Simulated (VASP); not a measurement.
# Ti3Ag (P4/mmm) in VASP: electric field gradients with LDA

Aim: the electric field gradients of Ti3Ag with LDA.

Everything below comes from runs of VASP 6.6.1. Logs are shortened: lines on timing, memory, paths and dates and some standing lists are left out, and cuts for length are marked.

**1. The cell of the first run**

The structure is tetragonal, space group P4/mmm (No. 123). Conventional cell: a = 4.271 Å, b = 4.271 Å, c = 3.950 Å, α = 90.00°, β = 90.00°, γ = 90.00°. Ti (site symmetry mmm) has 10 Ti at 2.91 to 3.95 Å and 4 Ag at 2.91 Å within 4.0 Å. Within 4.0 Å of Ti (site symmetry 4/mmm) lie 10 Ti at 2.91 to 3.95 Å and 4 Ag at 3.02 Å. Ag (site symmetry 4/mmm) has 12 Ti at 2.91 to 3.02 Å and 2 Ag at 3.95 Å within 4.0 Å.

**2. Electric field gradients, LDA (equal xx and yy strain of +2 %)**

File INCAR:

```
PREC     = Accurate       # precision mode
ENCUT    = 400            # plane-wave cutoff, eV
EDIFF    = 1E-8           # SCF threshold, eV
ISMEAR   = -1             # smearing method
SIGMA    = 0.08           # smearing width, eV
LREAL    = F              # projectors in reciprocal space
LASPH    = T              # aspherical terms in the spheres
NELM     = 120            # most SCF steps
ALGO     = Normal         # electronic algorithm
ISIF     = 2              # what is computed and relaxed
LWAVE    = F              # write WAVECAR
LCHARG   = F              # write CHGCAR
LEFG     = T            
NBANDS   = 32             # bands
GGA_COMPAT= F
```

File KPOINTS:

```
Automatic mesh
0
Gamma
  9 9 9
```

File POSCAR:

```
Ti3Ag
1.0
    4.2707400000      0.0000000000      0.0000000000
    0.0000000000      4.2707400000      0.0000000000
    0.0000000000      0.0000000000      3.9500000000
Ti Ag
3 1
Direct
    0.0000000000      0.5000000000      0.5000000000
    0.5000000000      0.0000000000      0.5000000000
    0.5000000000      0.5000000000      0.0000000000
    0.0000000000      0.0000000000      0.0000000000
```

Potentials or basis: VASP PAW LDA potentials, release 64 (Ti_sv, Ag).

The run is started by

```bash
$ cat potpaw_LDA.64/Ti_sv/POTCAR potpaw_LDA.64/Ag/POTCAR > POTCAR
$ mpirun -np 1 vasp_std > vasp.out
```

OUTCAR:

```text
PREC = Accurate
   ENCUT = 400
   EDIFF = 1E-8
   ISMEAR = -1
   LREAL = F
   LASPH = T
   NELM = 120
   ISIF = 2

 ion  position               nearest neighbor table
   1  0.000  0.500  0.500-   3 2.91   4 2.91   3 2.91   4 2.91   4 2.91   4 2.91   3 2.91   3 2.91

   2  0.500  0.000  0.500-   3 2.91   4 2.91   3 2.91   4 2.91   3 2.91   3 2.91   4 2.91   4 2.91

   3  0.500  0.500  0.000-   1 2.91   2 2.91   1 2.91   2 2.91   2 2.91   2 2.91   1 2.91   1 2.91
                             4 3.02   4 3.02   4 3.02   4 3.02
   4  0.000  0.000  0.000-   1 2.91   2 2.91   1 2.91   2 2.91   1 2.91   1 2.91   2 2.91   2 2.91
                             3 3.02   3 3.02   3 3.02   3 3.02

  LATTYP: Found a simple tetragonal cell.
 ALAT       =     4.2707400000
 C/A-ratio  =     0.9248982612

  Lattice vectors:

 A1 = (   4.2707400000,   0.0000000000,   0.0000000000)
 A2 = (   0.0000000000,   4.2707400000,   0.0000000000)
 A3 = (   0.0000000000,   0.0000000000,   3.9500000000)

Analysis of symmetry for initial positions (statically):
=====================================================================
 Subroutine PRICEL returns:
 Original cell was already a primitive cell.

 Routine SETGRP: Setting up the symmetry group for a
 simple tetragonal supercell.

 Subroutine GETGRP returns: Found 16 space group operations
 (whereof 16 operations were pure point group operations)
 out of a pool of 16 trial point group operations.

The static configuration has the point symmetry D_4h.

Analysis of symmetry for dynamics (positions and initial velocities):
=====================================================================
 Subroutine PRICEL returns:
 Original cell was already a primitive cell.

 Routine SETGRP: Setting up the symmetry group for a
 simple tetragonal supercell.

 Subroutine GETGRP returns: Found 16 space group operations
 (whereof 16 operations were pure point group operations)
 out of a pool of 16 trial point group operations.

The dynamic configuration has the point symmetry D_4h.

 Subroutine INISYM returns: Found 16 space group operations
 (whereof 16 operations are pure point group operations),
 and found     1 'primitive' translations

----------------------------------------------------------------------------------------

                                     Primitive cell

  volume of cell :      72.0449

  direct lattice vectors                    reciprocal lattice vectors
     4.270740000  0.000000000  0.000000000     0.234151459  0.000000000  0.000000000
     0.000000000  4.270740000  0.000000000     0.000000000  0.234151459  0.000000000
     0.000000000  0.000000000  3.950000000     0.000000000  0.000000000  0.253164557

  length of vectors
     4.270740000  4.270740000  3.950000000     0.234151459  0.234151459  0.253164557

  position of ions in fractional coordinates (direct lattice)
     0.000000000  0.500000000  0.500000000
     0.500000000  0.000000000  0.500000000
     0.500000000  0.500000000  0.000000000
     0.000000000  0.000000000  0.000000000

  ion indices of the primitive-cell ions
   primitive index   ion index
                 1           1
                 2           2
                 3           3
                 4           4

----------------------------------------------------------------------------------------

 KPOINTS: Automatic mesh

Automatic generation of k-mesh.
 Grid dimensions read from file:
 generate k-points for:    9    9    9

 Generating k-lattice:

  Cartesian coordinates                     Fractional coordinates (reciprocal lattice)
     0.026016829  0.000000000  0.000000000     0.111111111  0.000000000  0.000000000
     0.000000000  0.026016829  0.000000000     0.000000000  0.111111111  0.000000000
     0.000000000  0.000000000  0.028129395     0.000000000  0.000000000  0.111111111

  Length of vectors
     0.026016829  0.026016829  0.028129395

  Shift w.r.t. Gamma in fractional coordinates (k-lattice)
     0.000000000  0.000000000  0.000000000

 Subroutine IBZKPT returns following result:
 ===========================================

 Found     75 irreducible k-points:

 Following reciprocal coordinates:
            Coordinates               Weight
  0.000000  0.000000  0.000000      1.000000
  0.111111  0.000000  0.000000      4.000000
  0.222222  0.000000  0.000000      4.000000
  0.333333  0.000000  0.000000      4.000000
  0.444444  0.000000  0.000000      4.000000
  0.111111  0.111111  0.000000      4.000000
[... 16 lines left out ...]
  0.333333  0.111111  0.111111     16.000000
  0.444444  0.111111  0.111111     16.000000
 [... further k-points ...]
   k-points           NKPTS =     75   k-points in BZ     NKDIM =     75   number of bands    NBANDS=     32
   number of dos      NEDOS =    301   number of ions     NIONS =      4
   total plane-waves  NPLWV =  21952
   dimension x,y,z NGX =    28 NGY =   28 NGZ =   28
   dimension x,y,z NGXF=    56 NGYF=   56 NGZF=   56
   ions per type =               3   1
   NGX,Y,Z   is equivalent  to a cutoff of  10.90, 10.90, 11.78 a.u.
   NGXF,Y,Z  is equivalent  to a cutoff of  21.80, 21.80, 23.57 a.u.
 SYSTEM =  unknown system
   PREC   = accura    normal or accurate (medium, high low for compatibility)
   ISTART =      0    job   : 0-new  1-cont  2-samecut
   ICHARG =      2    charge: 1-file 2-atom 10-const
   ISPIN  =      1    spin polarized calculation?
   LNONCOLLINEAR =      F non collinear calculations
   LSORBIT =      F    spin-orbit coupling
   LASPH  =      T    aspherical Exc in radial PAW
   ENCUT  =  400.0 eV  29.40 Ry    5.42 a.u.   6.96  6.96  6.44*2*pi/ulx,y,z
   NELM   =    120;   NELMIN=  2; NELMDL= -5     # of ELM steps
   EDIFF  = 0.1E-07   stopping-criterion for ELM
   LREAL  =      F    real-space projection
   EDIFFG = 0.1E-06   stopping-criterion for IOM
   NSW    =      0    number of steps for IOM
   IBRION =     -1    ionic relax: 0-MD 1-quasi-New 2-CG
   NFREE  =      0    steps in history (QN), initial steepest desc. (CG)
   ISIF   =      2    stress and relaxation
   ISYM   =      2    0-nonsym 1-usesym 2-fastsym
   POTIM  = 0.5000    time-step for ionic-motion
   TEBEG  =    0.0;   TEEND  =   0.0 temperature during run
   PSTRESS=    0.0 pullay stress
   NELECT =      47.0000    total number of electrons
   NUPDOWN=      -1.0000    fix difference up-down
   EMIN   =  10.00;   EMAX   =-10.00  energy-range for DOS
   EFERMI =   0.00;   METHOD = LEGACY
   ISMEAR =    -1;   SIGMA  =   0.08  broadening in eV -4-tet -1-fermi 0-gaus
   EFERMI_NEDOS =   21; number of points for ismear=-14 and -15
   IALGO  =     38    algorithm
   IMIX   =      4    mixing-type and parameters
     AMIX     =   0.40;   BMIX     =  1.00
     AMIX_MAG =   1.60;   BMIX_MAG =  1.00
  volume/ion in A,a.u.               =      18.01       121.55
  Fermi-wavevector in a.u.,A,eV,Ry     =   1.419841  2.683110 27.428638  2.015948
  Thomas-Fermi vector in A             =   2.540819
   LORBIT       =      0    0 simple, 1 ext, 2 COOP (PROOUT), +10 PAW based schemes
   GGA     = CA    functional components
   LHFCALC =     F    Hartree Fock is set to
   AEXX    =    0.0000 exact exchange contribution
   IVDW    =     0    specifies the selected vdW correction
   LEPSILON=     F    determine dielectric tensor
   LRPA    =     F    only Hartree local field effects (RPA)
 non-spin polarized calculation
  energy-cutoff  :      400.00
  volume of cell :       72.04
 maximum number of plane-waves:      1324
 NGX is ok and might be reduce to    28

 number of electron      46.9999967 magnetization

 Free energy of the ion-electron system (eV)
  ---------------------------------------------------
  ext. energy  EPLUGINS =         0.00000000
  ---------------------------------------------------
  free energy    TOTEN  =       -28.86789480 eV

  energy without entropy =      -28.70202208  energy(sigma->0) =      -28.78495844

 E-fermi :   7.6432     XC(G=0): -11.7795

 val. band max:        7.6431427504   @ k =   0.1111   0.1111   0.3333
 cond. band min:       7.6458023378   @ k =   0.3333   0.2222   0.1111
 fundamental gap:      0.0026595874
 Fermi energy:         7.6432175749

 k-point     1 :       0.0000    0.0000    0.0000
  band No.  band energies     occupation
      1     -48.5094      2.00000
      2     -48.4367      2.00000
      3     -48.3079      2.00000
      4     -25.2824      2.00000
      5     -25.2824      2.00000
      6     -25.2576      2.00000
[... 24 lines left out ...]
     31      10.5818      0.00000
     32      10.8422      0.00000

 k-point     2 :       0.1111    0.0000    0.0000
  band No.  band energies     occupation
      1     -48.5069      2.00000
      2     -48.4382      2.00000
      3     -48.3089      2.00000
      4     -25.2760      2.00000
      5     -25.2720      2.00000
      6     -25.2516      2.00000
[... 24 lines left out ...]
     31      10.5381      0.00000
     32      10.7060      0.00000
[... 733 lines left out ...]
     31       9.9953      0.00000
     32      10.2009      0.00000

 k-point    24 :       0.4444    0.1111    0.1111
  band No.  band energies     occupation
      1     -48.4754      2.00000
      2     -48.4604      2.00000
      3     -48.3178      2.00000
      4     -25.2230      2.00000
      5     -25.1903      2.00000
      6     -25.1702      2.00000
[... 24 lines left out ...]
     31       9.7771      0.00000
     32       9.9219      0.00000

 [... further k-points ...]

------------------------ aborting loop because EDIFF is reached ----------------------------------------

  FORCE on cell =-STRESS in cart. coord.  units (eV):
  Direction    XX          YY          ZZ          XY          YZ          ZX
  --------------------------------------------------------------------------------------
  -------------------------------------------------------------------------------------
  Total       -6.5197605     -6.5197605     -5.3648249      0.0000000      0.0000000      0.0000000
  in kB     -144.9902708   -144.9902708   -119.3061342      0.0000000      0.0000000      0.0000000
  external PRESSURE =    -136.4288919 kB  Pullay stress =       0.0000000 kB

 VOLUME and BASIS-vectors are now :
 -----------------------------------------------------------------------------
  energy-cutoff  :      400.00
  volume of cell :       72.04
      direct lattice vectors                 reciprocal lattice vectors
     4.270740000  0.000000000  0.000000000     0.234151459  0.000000000  0.000000000
     0.000000000  4.270740000  0.000000000     0.000000000  0.234151459  0.000000000
     0.000000000  0.000000000  3.950000000     0.000000000  0.000000000  0.253164557

 POSITION                                       TOTAL-FORCE (eV/Angst)
 -----------------------------------------------------------------------------------
      0.00000      2.13537      1.97500         0.000000      0.000000      0.000000
      2.13537      0.00000      1.97500         0.000000      0.000000      0.000000
      2.13537      2.13537      0.00000         0.000000      0.000000      0.000000
      0.00000      0.00000      0.00000         0.000000      0.000000      0.000000
 -----------------------------------------------------------------------------------
    total drift:                                0.000000      0.000000      0.000000

  FREE ENERGIE OF THE ION-ELECTRON SYSTEM (eV)
  ---------------------------------------------------
  free  energy   TOTEN  =       -28.8678947973 eV

  energy  without entropy=      -28.7020220830  energy(sigma->0) =      -28.78495844

 Electric field gradients (V/A^2)
---------------------------------------------------------------------
 ion       V_xx      V_yy      V_zz      V_xy      V_xz      V_yz
---------------------------------------------------------------------
   1      -1.638     0.627     1.011     0.000    -0.000     0.000
   2       0.627    -1.638     1.011     0.000    -0.000    -0.000
   3       6.664     6.664   -13.328    -0.000    -0.000    -0.000
   4      -2.178    -2.178     4.355    -0.000    -0.000     0.000
---------------------------------------------------------------------

 Electric field gradients after diagonalization (V/A^2)
 (convention: |V_zz| > |V_xx| > |V_yy|)
----------------------------------------------------------------------
 ion       V_xx      V_yy      V_zz     asymmetry (V_yy - V_xx)/ V_zz
----------------------------------------------------------------------
   1       1.011     0.627    -1.638       0.234
   2       1.011     0.627    -1.638       0.234
   3       6.664     6.664   -13.328       0.000
   4      -2.178    -2.178     4.355       0.000
----------------------------------------------------------------------

           NMR quadrupolar parameters

 Cq : quadrupolar parameter    Cq=e*Q*V_zz/h
 eta: asymmetry parameters     (V_yy - V_xx)/ V_zz
 Q  : nuclear electric quadrupole moment in mb (millibarn)
----------------------------------------------------------------------
 ion       Cq(MHz)       eta       Q (mb)
----------------------------------------------------------------------
   1      -0.004       0.234       1.000
   2      -0.004       0.234       1.000
   3      -0.032       0.000       1.000
   4       0.011       0.000       1.000
----------------------------------------------------------------------
```

It took 100 s on 1 thread of Intel Xeon (Emerald Rapids), shared host; peak memory 0.21 GiB.

What came out:

```yaml
Free_energy: -28.8679 eV
Pressure: -13.6 GPa
Band_gap_on_the_k_mesh: zero (an odd number of electrons rules out a gap without spin polarisation)
Largest_electric_field_gradient_by_atom: Ti -1.6, -13.3 (each value once); Ag +4.4 V/Å²
```

Stress tensor (GPa, compression positive):
```
-14.50   0.00   0.00
  0.00 -14.50   0.00
  0.00   0.00 -11.93
```

Electric field gradients, principal values (V/Å²):
```
atom   least  middle  greatest (by size)
1 Ti   0.627   1.011              -1.638
2 Ti   0.627   1.011              -1.638
3 Ti   6.664   6.664             -13.328
4 Ag  -2.178  -2.178               4.355
```

Caveat: the cell differs from its parent crystal (equal xx and yy strain of +2 %); the cell stands under tension; without QUAD_EFG the Cq values of the log hold for a quadrupole moment of 1 mb, not for the nuclei.
